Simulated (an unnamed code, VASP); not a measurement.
**Two plane-wave programs on CaSe**

```
Ca Se
1.0
     0.00000    2.96753    2.96753
     2.96753    0.00000    2.96753
     2.96753    2.96753    0.00000
Ca Se
1 1
Direct
  0.00000 0.00000 0.00000
  0.50000 0.50000 0.50000
```

Alike in both runs: task single point; functional HSE06; k mesh 4 × 4 × 4; no spin polarisation.

|  | VASP | unnamed code |
| --- | --- | --- |
| version | VASP 6.6.1 | unnamed code |
| potentials or method | VASP PAW PBE potentials, release 64 (Ca_sv, Se) | plane waves |
| plane-wave cutoff (eV) | 520 | 420 |
| occupations | gaussian, width 0.01 eV | fixed |
| valence electrons in the cell | 16 | 26 |

```csv
,VASP,unnamed code,unnamed code less VASP
gap on the k mesh at the Fermi level (eV),3.01,3.00,-0.010
pressure (GPa),0.3,0.3,-0.06
```

VASP's potentials hold 16 valence electrons a cell and the unnamed code's 26, so a difference there can come from the potentials and not from the codes. The unnamed code's warnings: stress exchange threshold loose, stress scf threshold loose.

The k mesh is coarse, so the values compare programs but aren't converged.

Run times:

- unnamed code: 8.6 s of wall time on 4 threads of an Arm Neoverse N1, started by `dft run input.yaml --threads 4 --pin off --max-ram 3686MiB --backend cpu --events-out ev --progress --plain --runs-dir out`.

Each time is that of a single run on a shared host, so it is rough. A run may also have computed things that aren't shown. The unnamed code was a development build.
